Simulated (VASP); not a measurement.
# Cl (P6_3/mmc) in VASP: further runs, part 2 of 2

VASP 6.6.1. Earlier steps stand in the parts before.

## 3. Single point, PBEsol

INCAR

```
PREC     = Accurate       # precision mode
ENCUT    = 500            # plane-wave cutoff, eV
EDIFF    = 1E-6           # SCF threshold, eV
ISMEAR   = 0              # smearing method
SIGMA    = 0.1            # smearing width, eV
LREAL    = False          # projectors in reciprocal space
LASPH    = True           # aspherical terms in the spheres
NELM     = 120            # most SCF steps
ALGO     = Normal         # electronic algorithm
ISIF     = 2              # what is computed and relaxed
LWAVE    = False          # write WAVECAR
LCHARG   = True           # write CHGCAR
GGA      = PS             # functional
LELF     = True           # ELF
LVHAR    = True         
NBANDS   = 22             # bands
GGA_COMPAT= False
```

KPOINTS

```
regular mesh
0
Gamma
  12 12 8
```

POSCAR

```
Cl
1.0
    4.0211986744      0.0000000000      0.0000000000
   -2.0105993372      3.4824602057      0.0000000000
    0.0000000000      0.0000000000      8.8082955640
Cl
4
Direct
    0.3333333333      0.6666666667      0.3637534103
    0.6666666667      0.3333333333      0.8637534103
    0.6666666667      0.3333333333      0.6362465897
    0.3333333333      0.6666666667      0.1362465897
```

Potentials or basis: VASP PAW PBE potentials, release 64 (Cl).

Launch:

```bash
> cat potpaw_PBE.64/Cl/POTCAR > POTCAR
> mpirun -np 1 vasp_std > vasp.out
```

OUTCAR:

```text
PREC = Accurate
   ENCUT = 500
   EDIFF = 1E-6
   ISMEAR = 0
   LREAL = False
   LASPH = True
   NELM = 120
   ISIF = 2
   GGA = PS

 ion  position               nearest neighbor table
   1  0.333  0.667  0.364-   4 2.00
   2  0.667  0.333  0.864-   3 2.00
   3  0.667  0.333  0.636-   2 2.00
   4  0.333  0.667  0.136-   1 2.00

  LATTYP: Found a hexagonal cell.
 ALAT       =     4.0211986744
 C/A-ratio  =     2.1904651516

  Lattice vectors:

 A1 = (   4.0211986744,   0.0000000000,   0.0000000000)
 A2 = (  -2.0105993372,   3.4824602057,   0.0000000000)
 A3 = (   0.0000000000,   0.0000000000,   8.8082955640)

Analysis of symmetry for initial positions (statically):
=====================================================================
 Subroutine PRICEL returns:
 Original cell was already a primitive cell.

 Routine SETGRP: Setting up the symmetry group for a
 hexagonal supercell.

 Subroutine GETGRP returns: Found 24 space group operations
 (whereof 12 operations were pure point group operations)
 out of a pool of 24 trial point group operations.

The static configuration has the point symmetry D_3d.
 The point group associated with its full space group is D_6h.

Analysis of symmetry for dynamics (positions and initial velocities):
=====================================================================
 Subroutine PRICEL returns:
 Original cell was already a primitive cell.

 Routine SETGRP: Setting up the symmetry group for a
 hexagonal supercell.

 Subroutine GETGRP returns: Found 24 space group operations
 (whereof 12 operations were pure point group operations)
 out of a pool of 24 trial point group operations.

The dynamic configuration has the point symmetry D_3d.
 The point group associated with its full space group is D_6h.

 Subroutine INISYM returns: Found 24 space group operations
 (whereof 12 operations are pure point group operations),
 and found     1 'primitive' translations

----------------------------------------------------------------------------------------

                                     Primitive cell

  volume of cell :     123.3484

  direct lattice vectors                    reciprocal lattice vectors
     4.021198674  0.000000000  0.000000000     0.248682067  0.143576659  0.000000000
    -2.010599337  3.482460206  0.000000000     0.000000000  0.287153317  0.000000000
     0.000000000  0.000000000  8.808295564     0.000000000  0.000000000  0.113529342

  length of vectors
     4.021198674  4.021198674  8.808295564     0.287153317  0.287153317  0.113529342

  position of ions in fractional coordinates (direct lattice)
     0.333333333  0.666666667  0.363753410
     0.666666667  0.333333333  0.863753410
     0.666666667  0.333333333  0.636246590
     0.333333333  0.666666667  0.136246590

  ion indices of the primitive-cell ions
   primitive index   ion index
                 1           1
                 2           2
                 3           3
                 4           4

----------------------------------------------------------------------------------------

 KPOINTS: regular mesh

Automatic generation of k-mesh.
 Grid dimensions read from file:
 generate k-points for:   12   12    8

 Generating k-lattice:

  Cartesian coordinates                     Fractional coordinates (reciprocal lattice)
     0.020723506  0.011964722  0.000000000     0.083333333  0.000000000  0.000000000
     0.000000000  0.023929443  0.000000000     0.000000000  0.083333333  0.000000000
     0.000000000  0.000000000  0.014191168     0.000000000  0.000000000  0.125000000

  Length of vectors
     0.023929443  0.023929443  0.014191168

  Shift w.r.t. Gamma in fractional coordinates (k-lattice)
     0.000000000  0.000000000  0.000000000

 Subroutine IBZKPT returns following result:
 ===========================================

 Found     95 irreducible k-points:

 Following reciprocal coordinates:
            Coordinates               Weight
  0.000000  0.000000  0.000000      1.000000
  0.083333  0.000000  0.000000      6.000000
  0.166667  0.000000  0.000000      6.000000
  0.250000  0.000000  0.000000      6.000000
  0.333333  0.000000  0.000000      6.000000
  0.416667  0.000000  0.000000      6.000000
[... 16 lines left out ...]
  0.250000  0.000000  0.125000     12.000000
  0.333333  0.000000  0.125000     12.000000
 [... further k-points ...]
   k-points           NKPTS =     95   k-points in BZ     NKDIM =     95   number of bands    NBANDS=     22
   number of dos      NEDOS =    301   number of ions     NIONS =      4
   total plane-waves  NPLWV =  57600
   dimension x,y,z NGX =    30 NGY =   30 NGZ =   64
   dimension x,y,z NGXF=    60 NGYF=   60 NGZF=  128
   ions per type =               4
   NGX,Y,Z   is equivalent  to a cutoff of  12.40, 12.40, 12.08 a.u.
   NGXF,Y,Z  is equivalent  to a cutoff of  24.81, 24.81, 24.16 a.u.
 SYSTEM =  unknown system
   PREC   = accura    normal or accurate (medium, high low for compatibility)
   ISTART =      0    job   : 0-new  1-cont  2-samecut
   ICHARG =      2    charge: 1-file 2-atom 10-const
   ISPIN  =      1    spin polarized calculation?
   LNONCOLLINEAR =      F non collinear calculations
   LSORBIT =      F    spin-orbit coupling
   LASPH  =      T    aspherical Exc in radial PAW
   ENCUT  =  500.0 eV  36.75 Ry    6.06 a.u.   7.33  7.33 16.06*2*pi/ulx,y,z
   NELM   =    120;   NELMIN=  2; NELMDL= -5     # of ELM steps
   EDIFF  = 0.1E-05   stopping-criterion for ELM
   LREAL  =      F    real-space projection
[... 7 lines left out ...]
   TEBEG  =    0.0;   TEEND  =   0.0 temperature during run
   PSTRESS=    0.0 pullay stress
   NELECT =      28.0000    total number of electrons
   NUPDOWN=      -1.0000    fix difference up-down
   EMIN   =  10.00;   EMAX   =-10.00  energy-range for DOS
   EFERMI =   0.00;   METHOD = LEGACY
   ISMEAR =     0;   SIGMA  =   0.10  broadening in eV -4-tet -1-fermi 0-gaus
   EFERMI_NEDOS =   21; number of points for ismear=-14 and -15
   IALGO  =     38    algorithm
   IMIX   =      4    mixing-type and parameters
     AMIX     =   0.40;   BMIX     =  1.00
     AMIX_MAG =   1.60;   BMIX_MAG =  1.00
  volume/ion in A,a.u.               =      30.84       208.10
  Fermi-wavevector in a.u.,A,eV,Ry     =   0.998657  1.887188 13.569303  0.997316
  Thomas-Fermi vector in A             =   2.130895
   LORBIT       =      0    0 simple, 1 ext, 2 COOP (PROOUT), +10 PAW based schemes
   GGA     = PS    functional components
   LHFCALC =     F    Hartree Fock is set to
   AEXX    =    0.0000 exact exchange contribution
   IVDW    =     0    specifies the selected vdW correction
   LEPSILON=     F    determine dielectric tensor
   LRPA    =     F    only Hartree local field effects (RPA)
 non-spin polarized calculation
 Gauss-broadening in eV      SIGMA  =   0.10
  energy-cutoff  :      500.00
  volume of cell :      123.35
 maximum number of plane-waves:      3164
 NGX is ok and might be reduce to    30

 number of electron      27.9999991 magnetization

 Free energy of the ion-electron system (eV)
  ---------------------------------------------------
  ext. energy  EPLUGINS =         0.00000000
  ---------------------------------------------------
  free energy    TOTEN  =        -7.88453623 eV

  energy without entropy =       -7.88453623  energy(sigma->0) =       -7.88453623

 E-fermi :  -0.2119     XC(G=0):  -7.5758

 val. band max:       -0.6645014511   @ k =   0.2500   0.0000   0.0000
 cond. band min:       0.9604475370   @ k =   0.0000   0.0000   0.0000
 fundamental gap:      1.6249489881
 Fermi energy:        -0.2118630660

 k-point     1 :       0.0000    0.0000    0.0000
  band No.  band energies     occupation
      1     -17.6334      2.00000
      2     -17.4187      2.00000
      3     -13.7411      2.00000
      4     -13.0051      2.00000
      5      -6.7464      2.00000
      6      -5.2429      2.00000
[... 14 lines left out ...]
     21       9.5587      0.00000
     22       9.7167      0.00000
[... 552 lines left out ...]
  band No.  band energies     occupation
      1     -17.5086      2.00000
      2     -17.3936      2.00000
      3     -13.4899      2.00000
      4     -13.0937      2.00000
      5      -6.4294      2.00000
      6      -5.6513      2.00000
[... 14 lines left out ...]
     21       9.2122      0.00000
     22       9.5731      0.00000

 [... further k-points ...]

------------------------ aborting loop because EDIFF is reached ----------------------------------------

  FORCE on cell =-STRESS in cart. coord.  units (eV):
  Direction    XX          YY          ZZ          XY          YZ          ZX
  --------------------------------------------------------------------------------------
  -------------------------------------------------------------------------------------
  Total       -0.0393527     -0.0393527     -0.6463086      0.0000000     -0.0000000      0.0000000
  in kB       -0.5111537     -0.5111537     -8.3949280      0.0000000     -0.0000000      0.0000000
  external PRESSURE =      -3.1390785 kB  Pullay stress =       0.0000000 kB

 VOLUME and BASIS-vectors are now :
 -----------------------------------------------------------------------------
  energy-cutoff  :      500.00
  volume of cell :      123.35
      direct lattice vectors                 reciprocal lattice vectors
     4.021198674  0.000000000  0.000000000     0.248682067  0.143576659  0.000000000
    -2.010599337  3.482460206  0.000000000     0.000000000  0.287153317  0.000000000
     0.000000000  0.000000000  8.808295564     0.000000000  0.000000000  0.113529342

 POSITION                                       TOTAL-FORCE (eV/Angst)
 -----------------------------------------------------------------------------------
     -0.00000      2.32164      3.20405        -0.000000     -0.000000     -0.161547
      2.01060      1.16082      7.60820         0.000000      0.000000     -0.161547
      2.01060      1.16082      5.60425         0.000000      0.000000      0.161547
     -0.00000      2.32164      1.20010        -0.000000     -0.000000      0.161547
 -----------------------------------------------------------------------------------
    total drift:                                0.000000     -0.000000      0.000000

  FREE ENERGIE OF THE ION-ELECTRON SYSTEM (eV)
  ---------------------------------------------------
  free  energy   TOTEN  =        -7.8845362340 eV

  energy  without entropy=       -7.8845362340  energy(sigma->0) =       -7.88453623
```

Run time: 3.2 min. Hardware: 1 thread of Oxide Virtual Turin-like, shared host; peak memory 0.29 GiB.

What came out:

```
Free energy            : -7.8845 eV
Pressure               : -0.3 GPa
Largest force          : 0.162 eV/Å
Band gap on the k mesh : 1.62 eV (least direct gap 1.65 eV)
```

Forces on the atoms (eV/Å):
```
Cl   0.000  0.000 -0.162
Cl   0.000  0.000 -0.162
Cl   0.000  0.000  0.162
Cl   0.000  0.000  0.162
```

Levels at points of the mesh, in eV from the valence-band top:
```
           k point  band 11  band 12  band 13  band 14  band 15  band 16  band 17  band 18
(0.00, 0.00, 0.00)    -0.55    -0.55    -0.02    -0.02     1.62     3.07     5.82     5.93
(0.50, 0.00, 0.00)    -1.52    -0.92    -0.92    -0.01     2.42     2.84     7.09     8.12
(0.00, 0.00, 0.50)    -0.28    -0.28    -0.28    -0.28     2.36     2.36     6.15     6.15
(0.50, 0.00, 0.50)    -0.98    -0.98    -0.44    -0.44     2.43     2.43     7.67     7.67
```

Caveat: this functional lacks dispersion, which holds the molecules together, so the pressure and a relaxed volume are unreliable; the PAW data sets were made with another functional, which shifts forces and pressure a little.

## 4. Relaxation of cell and atoms, PBEsol

This run uses another cell than the first one, of 20.92 Å³/atom.

INCAR

```
SYSTEM = Cl
  PREC = Accurate
  ENCUT = 500
  EDIFF = 1E-7
  ISMEAR = 0
  SIGMA = 0.1
  LREAL = .FALSE.
  LASPH = .TRUE.
  NELM = 120
  ALGO = Normal
  ISIF = 3
  LWAVE = .FALSE.
  LCHARG = .FALSE.
  GGA = PS
  IBRION = 2
  NSW = 100
  EDIFFG = -0.01
  GGA_COMPAT = .FALSE.
  NELMIN = 4
```

KPOINTS

```
regular mesh
0
G
  15 15 6
  0 0 0
```

POSCAR

```
Cl
1.0
    3.5807933315      0.0000000000      0.0000000000
   -1.7903966657      3.1010579908      0.0000000000
    0.0000000000      0.0000000000      7.5342777077
Cl
4
Direct
    0.0000000000      0.0000000000      0.0000000000
    0.0000000000      0.0000000000      0.5000000000
    0.3333333333      0.6666666667      0.7500000000
    0.6666666667      0.3333333333      0.2500000000
```

Launch:

```bash
> cat potpaw_PBE.64/Cl/POTCAR > POTCAR
> mpirun -np 1 vasp_std > vasp.out
```

Run time: 8.4 min. Hardware: 1 thread of Oxide Virtual Turin-like, shared host; peak memory 0.23 GiB.

It converged, with:

```
Free energy                           : -5.4981 eV
Relaxed volume                        : 21.02 Å³/atom
Relaxed cell                          : a = 3.605 Å, b = 3.605 Å, c = 7.472 Å, α = 90.00°, β = 90.00°, γ = 120.00°
Space group after relaxing (to 0.1 Å) : P6_3/mmc (No. 194)
Energy gained by relaxing             : 0.3 meV/atom
Ionic steps                           : 5
Pressure after relaxing               : 0.0 GPa
Band gap on the k mesh                : zero (bands 14 and 15 overlap by 0.92 eV)
```

The path:
| step | energy change (eV) | largest force (eV/Å) | pressure (GPa) | volume (Å³) |
| --- | --- | --- | --- | --- |
| 1 | 0.0000 | 0.0000 | 0.04 | 83.66 |
| 2 | -0.0003 | 0.0000 | 0.04 | 83.73 |
| 3 | -0.0009 | 0.0000 | 0.04 | 83.93 |
| 4 | -0.0007 | 0.0000 | 0.02 | 84.32 |
| 5 | -0.0010 | 0.0000 | 0.03 | 84.09 |

Final structure:
```yaml
crystal:
  lattice:
    - [3.60492, 0.00000, 0.00000]
    - [-1.80246, 3.12195, 0.00000]
    - [0.00000, 0.00000, 7.47199]
  atoms:
    - { symbol: Cl, position: [0.00000, 0.00000, 0.00000] }
    - { symbol: Cl, position: [0.00000, 0.00000, 0.50000] }
    - { symbol: Cl, position: [0.33333, 0.66667, 0.75000] }
    - { symbol: Cl, position: [0.66667, 0.33333, 0.25000] }
```

Levels at points of the mesh, in eV from the Fermi level:
```
           k point  band 10  band 11  band 12  band 13  band 14  band 15  band 16  band 17  band 18
(0.00, 0.00, 0.00)    -1.66    -1.66    -1.46    -1.46    -0.28    -0.28     0.69     7.05     8.38
(0.00, 0.00, 0.50)    -2.30    -0.70    -0.70    -0.70    -0.70    -0.34    -0.34     8.20     8.20
```

Caveat: the PAW data sets were made with another functional, which shifts forces and pressure a little.

## 5. Summary

```tsv
task	cell	k mesh	smearing	gap on the mesh (eV)	pressure (GPa)	relaxed volume (Å³/atom)	largest force (eV/Å)
relaxation of cell and atoms	relaxed from a = 4.021, b = 4.021, c = 8.808 Å, angles 90.0, 90.0, 120.0°, 4 atoms, atomic positions A	9 × 9 × 4	gaussian 0.02 eV	1.68	0.0	30.76	0.01
single point	a = 4.021, b = 4.021, c = 8.808 Å, angles 90.0, 90.0, 120.0°, 4 atoms, atomic positions A	12 × 12 × 8	gaussian 0.1 eV	1.62	-0.3	-	0.16
relaxation of cell and atoms	relaxed from a = 3.581, b = 3.581, c = 7.534 Å, angles 90.0, 90.0, 120.0°, 4 atoms, atomic positions B	15 × 15 × 6	gaussian 0.1 eV	none	0.0	21.02	-
```

Alike in all rows: level PBEsol; potentials or basis VASP PAW PBE potentials, release 64 (Cl); no spin polarisation; cutoff (eV) 500.

Caveats: the PAW data sets were made with another functional, which shifts forces and pressure a little; this functional lacks dispersion, which holds the molecules together, so the pressure and a relaxed volume are unreliable (at least some runs).

Absolute energies hang on the potentials; compare differences alone.
